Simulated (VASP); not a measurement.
Runs of VASP 6.6.1 on Cu. The structure is that of space group Im-3m (No. 229), or close to it. The cells are those of the table. This isn't the form of Cu at room conditions, which is fcc.

```tsv
task	cell	gap on the mesh (eV)	pressure (GPa)
single point	a = 2.785 Å, angles 109.5°, 1 atom	none	-23.2
single point	a = 2.752 Å, angles 109.5°, 1 atom	none	(a)
relaxation of cell and atoms	relaxed from a = 2.752 Å, angles 109.5°, 1 atom	none	0.2
single point	a = 2.453 Å, angles 109.5°, 1 atom	none	0.9
```

Alike in all rows: level PBEsol; potentials or basis VASP PAW PBE potentials, release 64 (Cu); no spin polarisation; k mesh 8 × 8 × 8; cutoff (eV) 600; smearing gaussian 0.1 eV.

Fill in the values left out.

(a) -23.1.

Caveats: some runs use coarse meshes; the PAW data sets were made with another functional, which shifts forces and pressure a little; the cell stands under tension (at least some runs).

A gap of «none» marks levels without a gap at the run's occupations.

Wall time of the runs: PBEsol single point (3 runs), 5.1 to 8.8 s each; PBEsol cell relaxation, 8 s. They ran on one MPI rank of Intel Xeon (Emerald Rapids) or Intel Xeon 8481C. The times give a sense of scale, and aren't a controlled comparison. The hosts were shared with other jobs, which can slow a run.
